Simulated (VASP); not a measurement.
Runs of VASP 6.6.1 on CsCl. The structure is that of space group Cmmm (No. 65), or close to it. The cells are those of the table. 

```tsv
cell	gap on the mesh (eV)	pressure (GPa)
a = 4.130, b = 4.123 Å, angles 90.0, 83.6, 90.0°, 2 atoms	5.20	1.4
a = 4.128, b = 4.123 Å, angles 90.0, 84.6, 90.0°, 2 atoms	5.22	1.3
a = 4.126, b = 4.123 Å, angles 90.0, 94.3, 90.0°, 2 atoms	5.23	(c)
a = 4.132, b = 4.123 Å, angles 90.0, 82.5, 90.0°, 2 atoms	5.19	(b)
a = 4.124, b = 4.123 Å, angles 90.0, 87.9, 90.0°, 2 atoms	(a)	1.1
a = 4.135, b = 4.123 Å, angles 90.0, 98.6, 90.0°, 2 atoms	(d)	1.7
a = 4.125, b = 4.123 Å, angles 90.0, 86.8, 90.0°, 2 atoms	5.24	1.1
```

Alike in all rows: task single point; level PBE; potentials or basis VASP PAW PBE potentials, release 64 (Cs_sv, Cl); no spin polarisation; k mesh 6 × 6 × 6; cutoff (eV) 500; smearing gaussian 0.05 eV.

Task: Fill in the values left out.

Result: (a) 5.25; (b) 1.6; (c) 1.2; (d) 5.17.

Caveats: spin-orbit coupling is left out, which moves the levels of the heavy elements.

A k mesh can miss the band edges, and the runs leave out spin-orbit coupling on Cs.

Time and hardware: 7 timed runs behind this (PBE single point; inputs of 2 atoms) took 32 to 58 s of wall time each (median 40 s), on one MPI rank of AMD EPYC 7R43 (Zen 3). Launch command: `mpirun -np 1 vasp_std > vasp.out`. The hosts were shared with other jobs.
